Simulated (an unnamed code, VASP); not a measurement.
## Two plane-wave programs on Ti7Co6

```
CELL_PARAMETERS angstrom
4.15566 0.00000 0.00000
-2.07783 3.59891 0.00000
0.00000 0.00000 25.17925
ATOMIC_POSITIONS crystal
Ti 0.66667 0.33333 0.30198
Ti 0.33333 0.66667 0.36325
Ti 0.00000 0.00000 0.43314
Ti 0.66667 0.33333 0.50000
Ti 0.33333 0.66667 0.56686
Ti 0.00000 0.00000 0.63675
Ti 0.66667 0.33333 0.69802
Co 0.00000 0.00000 0.33692
Co 0.66667 0.33333 0.39664
Co 0.33333 0.66667 0.46515
Co 0.00000 0.00000 0.53485
Co 0.66667 0.33333 0.60336
Co 0.33333 0.66667 0.66308
```

Alike in both runs: functional PBEsol; k mesh 9 × 9 × 1; occupations gaussian, width 0.1 eV; collinear spin.

The unnamed code relaxed the structure, and its values are those at the end. VASP's run is a single point on that final structure, the one shown.

|  | VASP | unnamed code |
| --- | --- | --- |
| version | VASP 6.6.1 | unnamed code |
| potentials or method | VASP PAW PBE potentials, release 64 (Ti_sv, Co) | scalar-relativistic, plane waves, PAW |
| plane-wave cutoff (eV) | 520 | 420 |
| valence electrons in the cell | 138 | 186 |

|  | VASP | unnamed code | unnamed code less VASP |
| --- | --- | --- | --- |
| gap on the k mesh at the Fermi level (eV) | none | none | - |
| rms of the force components (eV/Å) | 0.013 | 0.003 | -0.0098 |
| net moment per atom (μB) | 0.22 | 0.23 | +0.012 |
| size of the moment on the site where the two differ most (μB) | 0.68 | 0.76 | +0.074 |

VASP's potentials were made for PBE, not for PBEsol. Site moments also hang on the region over which each program counts them. A gap of «none» marks a metal or a gap that the smearing closes. VASP's potentials hold 138 valence electrons a cell and the unnamed code's 186, so a difference there can come from the potentials and not from the codes.

Time and hardware:

- unnamed code: 7.1 min of wall time on 2 threads of an Arm Neoverse V2, started by `dft run input.yaml --threads 2 --pin off --max-ram 5120MiB --backend cpu --events-out ev --progress --plain --runs-dir out`.

Each time is that of a single run on a shared host, so it is rough. The unnamed code's time covers its whole relaxation, of 5 steps. The unnamed code was a development build. These times show the scale of the cost.
